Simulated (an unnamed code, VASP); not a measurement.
## Si5Ge2: VASP beside the unnamed code

File INCAR:

```
  ALGO = Normal
  EDIFF = 1E-6
  EDIFFG = -0.001
  ENCUT = 600
  GGA = PE
  IBRION = 2
  ISIF = 3
  ISMEAR = 0
  LASPH = True
  LCHARG = False
  LREAL = False
  LWAVE = False
  NELM = 100
  NSW = 80
  PREC = Accurate
  SIGMA = 0.01
```

The input KPOINTS:

```
k-points
0
Gamma
  6 6 6
```

File POSCAR:

```
Si5Ge2
1.0
    3.2891400389      1.8989858869      4.3601013597
   -3.2891400389      1.8989858869      4.3601013597
    0.0000000000     -3.7979717738      4.3601013597
Si Ge
5 2
Direct
    0.1143296082      0.1143296082      0.1143296082
    0.8856703918      0.8856703918      0.8856703918
    0.7196422028      0.0000000000      0.2803577972
    0.2803577972      0.7196422028      0.0000000000
    0.0000000000      0.2803577972      0.7196422028
    0.6997211506      0.6997211506      0.6997211506
    0.3002788494      0.3002788494      0.3002788494
```

Input for the unnamed code:

```yaml
crystal:
  lattice:
    - [3.2891400389, 1.8989858869, 4.3601013597]
    - [-3.2891400389, 1.8989858869, 4.3601013597]
    - [0.0, -3.7979717738, 4.3601013597]
  atoms:
    - { symbol: Si, position: [0.1143296082, 0.1143296082, 0.1143296082] }
    - { symbol: Si, position: [0.8856703918, 0.8856703918, 0.8856703918] }
    - { symbol: Si, position: [0.7196422028, 0.0, 0.2803577972] }
    - { symbol: Si, position: [0.2803577972, 0.7196422028, 0.0] }
    - { symbol: Si, position: [0.0, 0.2803577972, 0.7196422028] }
    - { symbol: Ge, position: [0.6997211506, 0.6997211506, 0.6997211506] }
    - { symbol: Ge, position: [0.3002788494, 0.3002788494, 0.3002788494] }
basis:
  ecutwfc: 420
kpoints:
  mp_grid: { grid: [6, 6, 6] }
hamiltonian:
  xc: pbe
scf:
  occupations: { method: fixed }
output:
  forces: true
  stress: true
  eigenvalues: true
  write_density: true
  write_potential: true
  elf: true
  volumetric_format: npy
relax:
  adjacent_minimum: "off"
  f_tol: 0.001
  max_steps: 60
  cell: { stress_tol: 0.01 }
```

Alike in both runs: task relaxation of cell and atoms; functional PBE; k mesh 6 × 6 × 6; no spin polarisation.

|  | VASP | unnamed code |
| --- | --- | --- |
| version | VASP 6.6.1 | unnamed code |
| potentials or method | VASP PAW PBE potentials, release 64 (Si, Ge_d) | scalar-relativistic, plane waves, PAW |
| plane-wave cutoff (eV) | 600 | 420 |
| occupations | gaussian, width 0.01 eV | fixed |
| valence electrons in the cell | 48 | 48 |

```csv
,VASP,unnamed code,unnamed code less VASP
"gap on the k mesh at the Fermi level, each at its own relaxed structure (eV)",0.72,0.72,-0.004
relaxed volume (Å³/atom),23.32,23.34,+0.023
relaxed length of the cell vector where the two differ most in proportion (Å),5.780,5.783,+0.0023
```

How long it took:

|  | VASP | unnamed code |
| --- | --- | --- |
| wall time | not given | 41 s |
| run on | 1 core | 3 threads |
| processor | Intel Xeon Platinum 8175M (Skylake/Cascade Lake) | Intel Xeon at 2.5 GHz (Skylake/Cascade Lake) |
| launch command | `mpirun -np 1 vasp_std > vasp.out` | `dft run input.yaml --threads 3 --pin off --max-ram 7680MiB --backend cpu --events-out ev --progress --plain --runs-dir out` |

Each run was timed once on a shared host, so it is rough. The unnamed code's time covers its whole relaxation, of 4 steps. The unnamed code was a development build.
